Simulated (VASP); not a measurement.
Si, 2 atoms in the cell. It takes space group Fd-3m (No. 227, cubic). Conventional cell: a = 5.435 Å, b = 5.435 Å, c = 5.435 Å, α = 90.00°, β = 90.00°, γ = 90.00°. Si (site symmetry -43m) has 4 Si at 2.35 Å within 3.1 Å. 

| Item | Value |
| --- | --- |
| Program | VASP 6.6.1 |
| Task | single point |
| Functional | r2SCAN |
| Dispersion | rVV10 |
| Potentials or basis | VASP PAW PBE potentials, release 64 (Si) |
| Cutoff | 550 eV |
| k mesh | 10 × 10 × 10 |
| Occupations | gaussian, width 0.02 eV |
| Spin | no spin polarisation |
| Dipole correction | no |
| Further INCAR settings | ALGO = Normal; EDIFF = 1e-06; NBANDS = 11 |

Potentials or basis: VASP PAW PBE potentials, release 64 (Si).

Command:

```console
$ cat potpaw_PBE.64/Si/POTCAR > POTCAR
$ cp INCAR.step1 INCAR
$ mpirun -np 1 vasp_std > vasp.out
$ cp INCAR.step2 INCAR
$ mpirun -np 1 vasp_std > vasp.out
```

Hardware: 1 thread of Intel Xeon 8481C, with other jobs on the host.

Task: Estimate the wall time of this run.

Result: It took 3.4 min on 1 thread of Intel Xeon 8481C, on a shared host, peak memory 0.28 GiB. Counts: k points 47.
